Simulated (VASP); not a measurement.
Set up this calculation in VASP 6.6.1, as the native input.

| Quantity | Value |
| --- | --- |
| Task | single point |
| Functional | PBE |
| Potentials or basis | VASP PAW PBE potentials, release 64 (Co, O) |
| Cutoff | 520 eV |
| k mesh | 16 × 16 × 16 |
| Occupations | gaussian, width 0.1 eV |
| Spin | no spin polarisation |
| Dipole correction | no |
| Further INCAR settings | ALGO = Normal; EDIFF = 1e-06; NBANDS = 14 |

The structure of CoO lies in POSCAR:

```
CoO
1.0
    0.0000000000      2.2499728228      2.2499728228
    2.2499728228      0.0000000000      2.2499728228
    2.2499728228      2.2499728228      0.0000000000
Co O
1 1
Direct
    0.0000000000      0.0000000000      0.0000000000
    0.2500000000      0.2500000000      0.2500000000
```

One way to write it, as run:

INCAR

```
ALGO     = Normal         # electronic algorithm
EDIFF    = 1E-6           # SCF threshold, eV
ENCUT    = 520            # plane-wave cutoff, eV
GGA      = PE             # functional
ISIF     = 2              # what is computed and relaxed
ISMEAR   = 0              # smearing method
LASPH    = T              # aspherical terms in the spheres
LCHARG   = F              # write CHGCAR
LREAL    = F              # projectors in reciprocal space
LWAVE    = F              # write WAVECAR
NBANDS   = 14             # bands
NELM     = 100            # most SCF steps
PREC     = Accurate       # precision mode
SIGMA    = 0.1            # smearing width, eV
```

KPOINTS

```
k-points
0
Gamma
  16 16 16
```

Potentials or basis: VASP PAW PBE potentials, release 64 (Co, O).

Command:

```sh
$ cat potpaw_PBE.64/Co/POTCAR potpaw_PBE.64/O/POTCAR > POTCAR
$ mpirun -np 1 vasp_std > vasp.out
```

It gave:

The pressure is -13.9 GPa.

Caveat: an odd number of electrons without spin polarisation forces a metal; a magnetic or distorted state may lie lower; the run has no spin polarisation.

Wall time 13 s on 1 thread of Intel(R) Xeon(R) 6975P-C (Granite Rapids) (shared host), peak memory 0.17 GiB.
